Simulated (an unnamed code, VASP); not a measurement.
# TaN: VASP beside the unnamed code

Contents of INCAR:

```
SYSTEM = TaN
ALGO     = Fast           ! electronic algorithm
EDIFF    = 1E-6           ! SCF threshold, eV
ENCUT    = 520            ! plane-wave cutoff, eV
GGA      = PE             ! functional
ISIF     = 2              ! what is computed and relaxed
ISMEAR   = 0              ! smearing method
LASPH    = .True.         ! aspherical terms in the spheres
LCHARG   = .True.         ! write CHGCAR
LELF     = .True.         ! ELF
LREAL    = .False.        ! projectors in reciprocal space
LVHAR    = .True.       
LWAVE    = .False.        ! write WAVECAR
NBANDS   = 24             ! bands
NELM     = 100            ! most SCF steps
PREC     = Accurate       ! precision mode
SIGMA    = 0.15           ! smearing width, eV
```

File KPOINTS:

```
k-points
0
Gamma
  15 15 8
  0 0 0
```

Contents of POSCAR:

```
TaN
1.0
    2.9155509360      0.0000000000      0.0000000000
   -1.4577754680      2.9343910972      0.0000000000
    0.0000000000      0.0000000000      6.1026334485
Ta N
2 2
Direct
    0.3333333333      0.6666666667      0.0304880884
    0.6666666667      0.3333333333      0.5304880884
    0.3333333333      0.6666666667      0.3545119116
    0.6666666667      0.3333333333      0.8545119116
```

Input for the unnamed code:

```yaml
crystal:
  lattice:
    - [2.915550936, 0.0, 0.0]
    - [-1.457775468, 2.9343910972, 0.0]
    - [0.0, 0.0, 6.1026334485]
  atoms:
    - { symbol: Ta, position: [0.3333333333, 0.6666666667, 0.0304880884] }
    - { symbol: Ta, position: [0.6666666667, 0.3333333333, 0.5304880884] }
    - { symbol: "N", position: [0.3333333333, 0.6666666667, 0.3545119116] }
    - { symbol: "N", position: [0.6666666667, 0.3333333333, 0.8545119116] }
basis:
  ecutwfc: 520.0
kpoints:
  mp_grid: { grid: [15, 15, 8] }
hamiltonian:
  xc: pbe
  pseudopotentials: { kind: paw, paw: { folder: soft_1 } }
scf:
  occupations: { method: gaussian, width: 0.15 }
output:
  forces: true
  stress: true
  eigenvalues: true
```

Change from the starting cell: strain +e along x and -e along y -0.0750, strain +e along z and -e/2 along x and y +0.0000.

Alike in both runs: task single point; functional PBE; k mesh 15 × 15 × 8; occupations gaussian, width 0.15 eV; no spin polarisation.

|  | VASP | unnamed code |
| --- | --- | --- |
| version | VASP 6.6.1 | unnamed code |
| potentials or method | VASP PAW PBE potentials, release 64 (Ta_pv, N) | scalar-relativistic, plane waves, PAW |
| plane-wave cutoff (eV) | 520 | 520 |
| valence electrons in the cell | 32 | 36 |

|  | VASP | unnamed code | unnamed code less VASP |
| --- | --- | --- | --- |
| gap on the k mesh at the Fermi level (eV) | none | none | - |
| pressure (GPa) | 4.7 | 4.0 | -0.68 |
| traceless stress, the component that is largest in VASP (GPa) | 19.92 | 19.99 | +0.067 |
| rms of the force components (eV/Å) | 0.604 | 0.589 | -0.0147 |

Atom by atom the forces differ by 0.019 eV/Å (rms over components). A gap of «none» marks a metal or a gap that the smearing closes. The functional is the same, so the differences come from potentials, cutoffs and numerics. VASP's potentials hold 32 valence electrons a cell and the unnamed code's 36, so a difference there can come from the potentials and not from the codes.

Neither program's run includes spin-orbit coupling.

Time and hardware:

- unnamed code: 39 s of wall time on 2 threads of an Arm Neoverse N1, started by `dft run input.yaml --threads 2 --pin off --max-ram 4096MiB --backend cpu --events-out ev --progress --plain --runs-dir out`.

Each run was timed once on a host shared with other jobs, which can slow it. A run may also have computed things that aren't shown. The unnamed code was a development build.
